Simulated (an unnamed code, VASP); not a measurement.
**One calculation of Ga2Te2S, two programs**

```
CELL_PARAMETERS angstrom
4.88894 0.00000 0.00000
0.00000 4.88894 0.00000
0.00000 0.00000 6.54024
ATOMIC_POSITIONS crystal
Ga 0.50000 0.00000 0.00000
Ga 0.00000 0.50000 0.00000
Te 0.00000 0.00000 0.25791
Te 0.00000 0.00000 0.74209
S 0.50000 0.50000 0.00000
```

Alike in both runs: functional PBE; k mesh 8 × 8 × 6; occupations gaussian, width 0.1 eV; no spin polarisation.

The unnamed code relaxed the structure, and its values are those at the end. VASP's run is a single point on that final structure, the one shown.

|  | VASP | unnamed code |
| --- | --- | --- |
| version | VASP 6.6.1 | unnamed code |
| potentials or method | VASP PAW PBE potentials, release 64 (Ga_d, Te, S) | scalar-relativistic, plane waves, PAW |
| plane-wave cutoff (eV) | 520 | 420 |
| valence electrons in the cell | 44 | 64 |

The unnamed code gave:

* gap on the k mesh at the Fermi level (eV): none
* pressure (GPa): 0.0
* rms of the force components (eV/Å): 0.000

Task: Estimate VASP's values.

Result: gap on the k mesh at the Fermi level (eV): none; pressure (GPa): 0.0; rms of the force components (eV/Å): 0.003.

A gap of «none» marks a metal or a gap that the smearing closes. VASP's potentials hold 44 valence electrons a cell and the unnamed code's 64, so a difference there can come from the potentials and not from the codes.

Neither program's run includes spin-orbit coupling.

Run times:

|  | unnamed code | VASP |
| --- | --- | --- |
| wall time | 6.7 min | not given |
| run on | 1 thread | 1 core |
| processor | Intel Xeon at 2.5 GHz (Skylake/Cascade Lake) | Intel Xeon Platinum 8488C (Sapphire Rapids) |
| launch command | `dft run input.yaml --threads 1 --pin off --max-ram 2560MiB --backend cpu --events-out ev --progress --plain --runs-dir out` | `mpirun -np 1 vasp_std > vasp.out` |

Each run was timed once on a host shared with other jobs, which can slow it. The unnamed code's time covers its whole relaxation, of 8 steps. The unnamed code was a development build.
